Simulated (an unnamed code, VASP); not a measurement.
**Li3ScPb2: VASP beside the unnamed code**

```
Li Sc Pb
1.0
     5.79200    0.00000    0.00000
    -2.89600    5.01602    0.00000
     0.00000    0.00000    4.66951
Li Sc Pb
3 1 2
Direct
  0.50000 0.50000 0.50000
  0.50000 0.00000 0.50000
  0.00000 0.50000 0.50000
  0.00000 0.00000 0.00000
  0.66667 0.33333 0.00000
  0.33333 0.66667 0.00000
```

Change from the starting cell: species swapped into the CeB2Ir3 type (P6/mmm, No. 191).

Alike in both runs: task single point; functional PBE; k mesh 3 × 3 × 4; occupations gaussian, width 0.1 eV; collinear spin.

|  | VASP | unnamed code |
| --- | --- | --- |
| version | VASP 6.6.1 | unnamed code |
| potentials or method | VASP PAW PBE potentials, release 64 (Li_sv, Sc_sv, Pb_d) | scalar-relativistic, plane waves, PAW |
| plane-wave cutoff (eV) | 520 | 420 |
| valence electrons in the cell | 48 | 48 |

VASP gave:

- gap on the k mesh at the Fermi level (eV): none
- net moment per atom (μB): 0.17
- size of the moment on the site where the two differ most (μB): 0.45

Which values does the unnamed code return?

gap on the k mesh at the Fermi level (eV): none; net moment per atom (μB): 0.17; size of the moment on the site where the two differ most (μB): 0.50.

Site moments also hang on the region over which each program counts them. A gap of «none» marks a metal or a gap that the smearing closes.

The k mesh is coarse, so the values compare programs but aren't converged. Spin-orbit coupling is off throughout. Noted on VASP's run: the cutoff is under 1.25 times that of the potentials, so the pressure is a little rough.

How long it took:

- unnamed code: 13 s of wall time on 1 thread of an Arm Neoverse V1, started by `dft run input.yaml --threads 1 --pin off --max-ram 2048MiB --backend cpu --events-out ev --progress --plain --runs-dir out`.

Each run was timed once on a shared host, so it is rough. A run may also have computed things that aren't shown. The unnamed code was a development build.
